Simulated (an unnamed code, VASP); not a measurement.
**Two plane-wave programs on LiNbO3**

```
Li Nb O
1.0
     2.42870    1.40221    4.52183
    -2.42870    1.40221    4.52183
     0.00000   -2.80442    4.52183
Li Nb O
2 2 6
Direct
  0.25000 0.25000 0.25000
  0.75000 0.75000 0.75000
  0.00000 0.00000 0.00000
  0.50000 0.50000 0.50000
  0.13034 0.36966 0.75000
  0.75000 0.13034 0.36966
  0.36966 0.75000 0.13034
  0.86966 0.63034 0.25000
  0.25000 0.86966 0.63034
  0.63034 0.25000 0.86966
```

Alike in both runs: task single point; functional PBE; k mesh 6 × 6 × 6; occupations gaussian, width 0.05 eV; no spin polarisation.

```csv
,VASP,unnamed code
version,VASP 6.6.1,unnamed code
potentials or method,"VASP PAW PBE potentials, release 64 (Li_sv, Nb_sv, O)","scalar-relativistic, plane waves, PAW"
plane-wave cutoff (eV),520,520
valence electrons in the cell,68,68
```

```csv
,VASP,unnamed code,unnamed code less VASP
gap on the k mesh at the Fermi level (eV),2.93,2.96,+0.026
least direct gap on the mesh (eV),3.11,3.12,+0.011
rms of the force components (eV/Å),0.680,0.702,+0.0221
```

Atom by atom the forces differ by 0.022 eV/Å (rms over components).

Noted on VASP's run: the cutoff is under 1.25 times that of the potentials, so the pressure is a little rough.

Run times:

|  | VASP | unnamed code |
| --- | --- | --- |
| wall time | not given | 10 s |
| run on | 1 core | 2 threads |
| processor | Intel Xeon Platinum 8488C (Sapphire Rapids) | Arm Neoverse N1 |
| launch command | `mpirun -np 1 vasp_std > vasp.out` | `dft run input.yaml --threads 2 --pin off --max-ram 4096MiB --backend cpu --events-out ev --progress --plain --runs-dir out` |

Each time is that of a single run on a shared host, so it is rough. A time includes anything else that the run computed. The unnamed code was a development build. These times show the scale of the cost.
